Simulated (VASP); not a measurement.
# CsCl (Pm-3m) in VASP: further runs

CsCl is run at these levels: r2SCAN; tasks: single point, relaxation of cell and atoms.

Program: VASP 6.6.1. These are calculated values, not measurements. Logs are shortened: lines on timing, memory, paths and dates and some standing lists are left out, and cuts for length are marked.

## 1. The cell of the first run

It takes space group Pm-3m (No. 221, cubic). Conventional cell: a = 4.138 Å, b = 4.138 Å, c = 4.138 Å, α = 90.00°, β = 90.00°, γ = 90.00°. Within 4.7 Å of Cs (site symmetry m-3m) lie 8 Cl at 3.58 Å and 6 Cs at 4.14 Å. Cl (site symmetry m-3m) has 8 Cs at 3.58 Å and 6 Cl at 4.14 Å within 4.7 Å.

## 2. Single point, r2SCAN

File POSCAR:

```
CsCl
1.0
    4.1375098901      0.0000000000      0.0000000000
    0.0000000000      4.1375098901      0.0000000000
    0.0000000000      0.0000000000      4.1375098901
Cs Cl
1 1
Direct
    0.0000000000      0.0000000000      0.0000000000
    0.5000000000      0.5000000000      0.5000000000
```

File INCAR.step1:

```
SYSTEM = CsCl
PREC = Accurate
ENCUT = 550
ISMEAR = 0
SIGMA = 0.0647
LREAL = .FALSE.
LASPH = .TRUE.
NELM = 120
NBANDS = 15
GGA = PE
ALGO = Normal
EDIFF = 1E-5
LWAVE = .TRUE.
LCHARG = .FALSE.
GGA_COMPAT = .FALSE.
```

File INCAR.step2:

```
SYSTEM = CsCl
PREC = Accurate
ENCUT = 550
EDIFF = 1E-6
ISMEAR = 0
SIGMA = 0.0647
LREAL = .FALSE.
LASPH = .TRUE.
NELM = 120
ALGO = Normal
ISIF = 2
LWAVE = .FALSE.
LCHARG = .FALSE.
METAGGA = R2SCAN
LMIXTAU = .TRUE.
NBANDS = 15
ISTART = 1
GGA_COMPAT = .FALSE.
```

File KPOINTS:

```
Automatic mesh
0
G
  6 6 6
  0 0 0
```

Potentials or basis: VASP PAW PBE potentials, release 64 (Cs_sv, Cl).

Command:

```sh
$ cat potpaw_PBE.64/Cs_sv/POTCAR potpaw_PBE.64/Cl/POTCAR > POTCAR
$ cp INCAR.step1 INCAR
$ mpirun -np 1 vasp_std > vasp.out
$ cp INCAR.step2 INCAR
$ mpirun -np 1 vasp_std > vasp.out
```

OUTCAR:

```text
SYSTEM = CsCl
   PREC = Accurate
   ENCUT = 550
   EDIFF = 1E-6
   ISMEAR = 0
   LREAL = .FALSE.
   LASPH = .TRUE.
   NELM = 120
   ISIF = 2
   METAGGA = R2SCAN
   ISTART = 1

 ion  position               nearest neighbor table
   1  0.000  0.000  0.000-
   2  0.500  0.500  0.500-

  LATTYP: Found a simple cubic cell.
 ALAT       =     4.1375098901

  Lattice vectors:

 A1 = (   4.1375098901,   0.0000000000,   0.0000000000)
 A2 = (   0.0000000000,   4.1375098901,   0.0000000000)
 A3 = (   0.0000000000,   0.0000000000,   4.1375098901)

Analysis of symmetry for initial positions (statically):
=====================================================================
 Subroutine PRICEL returns:
 Original cell was already a primitive cell.

 Routine SETGRP: Setting up the symmetry group for a
 simple cubic supercell.

 Subroutine GETGRP returns: Found 48 space group operations
 (whereof 48 operations were pure point group operations)
 out of a pool of 48 trial point group operations.

The static configuration has the point symmetry O_h .

Analysis of symmetry for dynamics (positions and initial velocities):
=====================================================================
 Subroutine PRICEL returns:
 Original cell was already a primitive cell.

 Routine SETGRP: Setting up the symmetry group for a
 simple cubic supercell.

 Subroutine GETGRP returns: Found 48 space group operations
 (whereof 48 operations were pure point group operations)
 out of a pool of 48 trial point group operations.

The dynamic configuration has the point symmetry O_h .

 Subroutine INISYM returns: Found 48 space group operations
 (whereof 48 operations are pure point group operations),
 and found     1 'primitive' translations

----------------------------------------------------------------------------------------

                                     Primitive cell

  volume of cell :      70.8300

  direct lattice vectors                    reciprocal lattice vectors
     4.137509890  0.000000000  0.000000000     0.241691265  0.000000000  0.000000000
     0.000000000  4.137509890  0.000000000     0.000000000  0.241691265  0.000000000
     0.000000000  0.000000000  4.137509890     0.000000000  0.000000000  0.241691265

  length of vectors
     4.137509890  4.137509890  4.137509890     0.241691265  0.241691265  0.241691265

  position of ions in fractional coordinates (direct lattice)
     0.000000000  0.000000000  0.000000000
     0.500000000  0.500000000  0.500000000

  ion indices of the primitive-cell ions
   primitive index   ion index
                 1           1
                 2           2

----------------------------------------------------------------------------------------

 KPOINTS: Automatic mesh

Automatic generation of k-mesh.
 Grid dimensions read from file:
 generate k-points for:    6    6    6

 Generating k-lattice:

  Cartesian coordinates                     Fractional coordinates (reciprocal lattice)
     0.040281878  0.000000000  0.000000000     0.166666667  0.000000000  0.000000000
     0.000000000  0.040281878  0.000000000     0.000000000  0.166666667  0.000000000
     0.000000000  0.000000000  0.040281878     0.000000000  0.000000000  0.166666667

  Length of vectors
     0.040281878  0.040281878  0.040281878

  Shift w.r.t. Gamma in fractional coordinates (k-lattice)
     0.000000000  0.000000000  0.000000000

 Subroutine IBZKPT returns following result:
 ===========================================

 Found     20 irreducible k-points:

 Following reciprocal coordinates:
            Coordinates               Weight
  0.000000  0.000000  0.000000      1.000000
  0.166667  0.000000  0.000000      6.000000
  0.333333  0.000000  0.000000      6.000000
  0.500000  0.000000  0.000000      3.000000
  0.166667  0.166667  0.000000     12.000000
  0.333333  0.166667  0.000000     24.000000
[... 12 lines left out ...]
  0.500000  0.500000  0.333333      6.000000
  0.500000  0.500000  0.500000      1.000000
   k-points           NKPTS =     20   k-points in BZ     NKDIM =     20   number of bands    NBANDS=     15
   number of dos      NEDOS =    301   number of ions     NIONS =      2
   total plane-waves  NPLWV =  32768
   dimension x,y,z NGX =    32 NGY =   32 NGZ =   32
   dimension x,y,z NGXF=    64 NGYF=   64 NGZF=   64
   ions per type =               1   1
   NGX,Y,Z   is equivalent  to a cutoff of  12.86, 12.86, 12.86 a.u.
   NGXF,Y,Z  is equivalent  to a cutoff of  25.72, 25.72, 25.72 a.u.
 SYSTEM =  CsCl
   PREC   = accura    normal or accurate (medium, high low for compatibility)
   ISTART =      1    job   : 0-new  1-cont  2-samecut
   ICHARG =      0    charge: 1-file 2-atom 10-const
   ISPIN  =      1    spin polarized calculation?
   LNONCOLLINEAR =      F non collinear calculations
   LSORBIT =      F    spin-orbit coupling
   LASPH  =      T    aspherical Exc in radial PAW
   ENCUT  =  550.0 eV  40.42 Ry    6.36 a.u.   7.91  7.91  7.91*2*pi/ulx,y,z
   NELM   =    120;   NELMIN=  2; NELMDL=  0     # of ELM steps
   EDIFF  = 0.1E-05   stopping-criterion for ELM
   LREAL  =      F    real-space projection
   EDIFFG = 0.1E-04   stopping-criterion for IOM
   NSW    =      0    number of steps for IOM
   IBRION =     -1    ionic relax: 0-MD 1-quasi-New 2-CG
   NFREE  =      0    steps in history (QN), initial steepest desc. (CG)
   ISIF   =      2    stress and relaxation
   ISYM   =      2    0-nonsym 1-usesym 2-fastsym
   POTIM  = 0.5000    time-step for ionic-motion
   TEBEG  =    0.0;   TEEND  =   0.0 temperature during run
   PSTRESS=    0.0 pullay stress
   NELECT =      16.0000    total number of electrons
   NUPDOWN=      -1.0000    fix difference up-down
   EMIN   =  10.00;   EMAX   =-10.00  energy-range for DOS
   EFERMI =   0.00;   METHOD = LEGACY
   ISMEAR =     0;   SIGMA  =   0.06  broadening in eV -4-tet -1-fermi 0-gaus
   EFERMI_NEDOS =   21; number of points for ismear=-14 and -15
   IALGO  =     38    algorithm
   IMIX   =      4    mixing-type and parameters
     AMIX     =   0.40;   BMIX     =  1.00
     AMIX_MAG =   1.60;   BMIX_MAG =  1.00
  volume/ion in A,a.u.               =      35.41       238.99
  Fermi-wavevector in a.u.,A,eV,Ry     =   0.997032  1.884117 13.525183  0.994073
  Thomas-Fermi vector in A             =   2.129161
   LORBIT       =      0    0 simple, 1 ext, 2 COOP (PROOUT), +10 PAW based schemes
   METAGGA = R2SCAN    functional components
   LHFCALC =     F    Hartree Fock is set to
   AEXX    =    0.0000 exact exchange contribution
   IVDW    =     0    specifies the selected vdW correction
   LEPSILON=     F    determine dielectric tensor
   LRPA    =     F    only Hartree local field effects (RPA)
 non-spin polarized calculation
 Gauss-broadening in eV      SIGMA  =   0.06
  energy-cutoff  :      550.00
  volume of cell :       70.83
 maximum number of plane-waves:      2103
 NGX is ok and might be reduce to    32

 number of electron      16.0000002 magnetization

 Free energy of the ion-electron system (eV)
  ---------------------------------------------------
  ext. energy  EPLUGINS =         0.00000000
  ---------------------------------------------------
  free energy    TOTEN  =       -35.52510097 eV

  energy without entropy =      -35.52510097  energy(sigma->0) =      -35.52510097

 E-fermi :  -0.4216     XC(G=0):  -8.6218

 val. band max:       -0.7436552191   @ k =   0.0000   0.0000   0.0000
 cond. band min:       5.1640881426   @ k =   0.0000   0.0000   0.0000
 fundamental gap:      5.9077433617
 Fermi energy:        -0.4215541456

 k-point     1 :       0.0000    0.0000    0.0000
  band No.  band energies     occupation
      1     -20.6447      2.00000
      2     -13.4577      2.00000
      3      -6.7608      2.00000
      4      -6.7608      2.00000
      5      -6.7608      2.00000
      6      -0.7437      2.00000
      7      -0.7437      2.00000
      8      -0.7437      2.00000
      9       5.1641      0.00000
     10       5.1641      0.00000
     11       5.2621      0.00000
     12       9.9652      0.00000
     13       9.9652      0.00000
     14       9.9652      0.00000
     15      13.1037      0.00000

 k-point     2 :       0.1667    0.0000    0.0000
  band No.  band energies     occupation
      1     -20.6241      2.00000
      2     -13.4674      2.00000
      3      -6.9051      2.00000
      4      -6.7272      2.00000
      5      -6.7272      2.00000
      6      -1.0727      2.00000
      7      -0.7983      2.00000
      8      -0.7983      2.00000
      9       5.3522      0.00000
     10       5.7552      0.00000
     11       5.9490      0.00000
     12       9.7471      0.00000
     13       9.7471      0.00000
     14      10.1233      0.00000
     15      11.6762      0.00000

 k-point     3 :       0.3333    0.0000    0.0000
  band No.  band energies     occupation
      1     -20.5822      2.00000
      2     -13.4895      2.00000
      3      -7.1644      2.00000
      4      -6.6577      2.00000
      5      -6.6577      2.00000
      6      -1.6291      2.00000
      7      -0.9120      2.00000
      8      -0.9120      2.00000
      9       5.8403      0.00000
     10       6.8858      0.00000
     11       7.6783      0.00000
     12       9.4839      0.00000
     13       9.4839      0.00000
     14       9.9411      0.00000
     15      10.5138      0.00000
[... 271 lines left out ...]
 k-point    19 :       0.5000    0.5000    0.3333
  band No.  band energies     occupation
      1     -20.4406      2.00000
      2     -13.3152      2.00000
      3      -7.3484      2.00000
      4      -7.3484      2.00000
      5      -7.1129      2.00000
      6      -1.6574      2.00000
      7      -1.6574      2.00000
      8      -1.5967      2.00000
      9       7.7253      0.00000
     10       8.1930      0.00000
     11       8.1930      0.00000
     12       8.6501      0.00000
     13      10.9379      0.00000
     14      10.9379      0.00000
     15      12.2317      0.00000

 k-point    20 :       0.5000    0.5000    0.5000
  band No.  band energies     occupation
      1     -20.4237      2.00000
      2     -13.2949      2.00000
      3      -7.2863      2.00000
      4      -7.2863      2.00000
      5      -7.2863      2.00000
      6      -1.8178      2.00000
      7      -1.8178      2.00000
      8      -1.8178      2.00000
      9       8.3911      0.00000
     10       8.3911      0.00000
     11       8.3911      0.00000
     12      10.5104      0.00000
     13      10.5104      0.00000
     14      10.5104      0.00000
     15      12.2884      0.00000

------------------------ aborting loop because EDIFF is reached ----------------------------------------

  FORCE on cell =-STRESS in cart. coord.  units (eV):
  Direction    XX          YY          ZZ          XY          YZ          ZX
  --------------------------------------------------------------------------------------
  -------------------------------------------------------------------------------------
  Total        0.0339344      0.0339344      0.0339344     -0.0000000      0.0000000      0.0000000
  in kB        0.7675966      0.7675966      0.7675966     -0.0000000      0.0000000      0.0000000
  external PRESSURE =       0.7675966 kB  Pullay stress =       0.0000000 kB

 VOLUME and BASIS-vectors are now :
 -----------------------------------------------------------------------------
  energy-cutoff  :      550.00
  volume of cell :       70.83
      direct lattice vectors                 reciprocal lattice vectors
     4.137509890  0.000000000  0.000000000     0.241691265  0.000000000  0.000000000
     0.000000000  4.137509890  0.000000000     0.000000000  0.241691265  0.000000000
     0.000000000  0.000000000  4.137509890     0.000000000  0.000000000  0.241691265

 POSITION                                       TOTAL-FORCE (eV/Angst)
 -----------------------------------------------------------------------------------
      0.00000      0.00000      0.00000         0.000000      0.000000      0.000000
      2.06875      2.06875      2.06875         0.000000      0.000000      0.000000
 -----------------------------------------------------------------------------------
    total drift:                                0.000000      0.000000     -0.000000

  FREE ENERGIE OF THE ION-ELECTRON SYSTEM (eV)
  ---------------------------------------------------
  free  energy   TOTEN  =       -35.5251009699 eV

  energy  without entropy=      -35.5251009699  energy(sigma->0) =      -35.52510097
```

Run time: 79 s. Hardware: 1 thread of Intel Xeon 8259CL, shared host; peak memory 0.19 GiB.

Results:

```yaml
Free_energy: -35.5251 eV
Pressure: 0.1 GPa
Band_gap_on_the_k_mesh: 5.91 eV
```

Caveat: the PAW data sets were made with another functional, which shifts forces and pressure a little; spin-orbit coupling is left out, which moves the levels of the heavy elements. A k mesh can miss the band edges.

## 3. Relaxation of cell and atoms, r2SCAN

This run uses another cell than the first one, of 33.84 Å³/atom.

File POSCAR:

```
CsCl
1.0
    4.0754070000      0.0000000000      0.0000000000
    0.0000000000      4.0754070000      0.0000000000
    0.0000000000      0.0000000000      4.0754070000
Cs Cl
1 1
Direct
    0.0000000000      0.0000000000      0.0000000000
    0.5000000000      0.5000000000      0.5000000000
```

File INCAR.step1:

```
ALGO = Normal
EDIFF = 1E-5
EDIFFG = -0.005
ENCUT = 550
GGA = PE
GGA_COMPAT = F
IBRION = 2
ISIF = 3
ISMEAR = 0
LASPH = T
LCHARG = F
LREAL = F
LWAVE = T
NELM = 120
NELMIN = 4
NSW = 100
PREC = Accurate
SIGMA = 0.0647
```

File INCAR.step2:

```
ALGO = Normal
EDIFF = 1E-7
EDIFFG = -0.01
ENCUT = 550
GGA_COMPAT = F
IBRION = 2
ISIF = 3
ISMEAR = 0
ISTART = 1
LASPH = T
LCHARG = F
LMIXTAU = T
LREAL = F
LWAVE = F
METAGGA = R2SCAN
NELM = 120
NELMIN = 4
NSW = 100
PREC = Accurate
SIGMA = 0.0647
```

File KPOINTS:

```
k-points
0
Gamma
  6 6 6
```

Potentials or basis: VASP PAW PBE potentials, release 64 (Cs_sv, Cl).

Command:

```sh
$ cat potpaw_PBE.64/Cs_sv/POTCAR potpaw_PBE.64/Cl/POTCAR > POTCAR
$ cp INCAR.step1 INCAR
$ mpirun -np 1 vasp_std > vasp.out
$ cp INCAR.step2 INCAR
$ mpirun -np 1 vasp_std > vasp.out
```

Wall time 4.8 min (1 thread of Intel Xeon 8259CL, shared host); peak memory 0.2 GiB.

The run converged. Its results:

```
Free energy                           : -35.5245 eV
Relaxed volume                        : 35.56 Å³/atom
Relaxed cell                          : a = 4.143 Å, b = 4.143 Å, c = 4.143 Å, α = 90.00°, β = 90.00°, γ = 90.00°
Space group after relaxing (to 0.1 Å) : Pm-3m (No. 221)
Energy gained by relaxing             : 5.3 meV/atom
Ionic steps                           : 4
Pressure after relaxing               : 0.0 GPa
Band gap on the k mesh                : 5.91 eV
```

Step by step:
```
step  energy change (eV)  largest force (eV/Å)  pressure (GPa)  volume (Å³)
   1              0.0000                0.0000            1.05        67.69
   2             -0.0093                0.0000            0.34        69.89
   3             -0.0104                0.0000           -0.08        71.41
   4             -0.0105                0.0000           -0.01        71.11
```

Final structure:
```
Cs Cl
1.0
     4.14297    0.00000    0.00000
     0.00000    4.14297    0.00000
     0.00000    0.00000    4.14297
Cs Cl
1 1
Direct
  0.00000 0.00000 0.00000
  0.50000 0.50000 0.50000
```

Levels at points of the mesh, in eV from the valence-band top:
| k point | band 4 | band 5 | band 6 | band 7 | band 8 | band 9 | band 10 | band 11 | band 12 |
| --- | --- | --- | --- | --- | --- | --- | --- | --- | --- |
| (0.00, 0.00, 0.00) | -6.03 | -6.03 | 0.00 | 0.00 | 0.00 | 5.91 | 5.91 | 5.99 | 10.69 |
| (0.50, 0.00, 0.00) | -5.89 | -5.89 | -1.12 | -0.22 | -0.22 | 6.94 | 8.24 | 9.56 | 9.89 |
| (0.50, 0.50, 0.00) | -6.78 | -5.81 | -0.43 | -0.43 | -0.05 | 6.55 | 6.64 | 8.62 | 8.62 |
| (0.50, 0.50, 0.50) | -6.55 | -6.55 | -1.06 | -1.06 | -1.06 | 9.12 | 9.12 | 9.12 | 11.23 |

Caveat: the PAW data sets were made with another functional, which shifts forces and pressure a little; spin-orbit coupling is left out, which moves the levels of the heavy elements. A k mesh can miss the band edges.
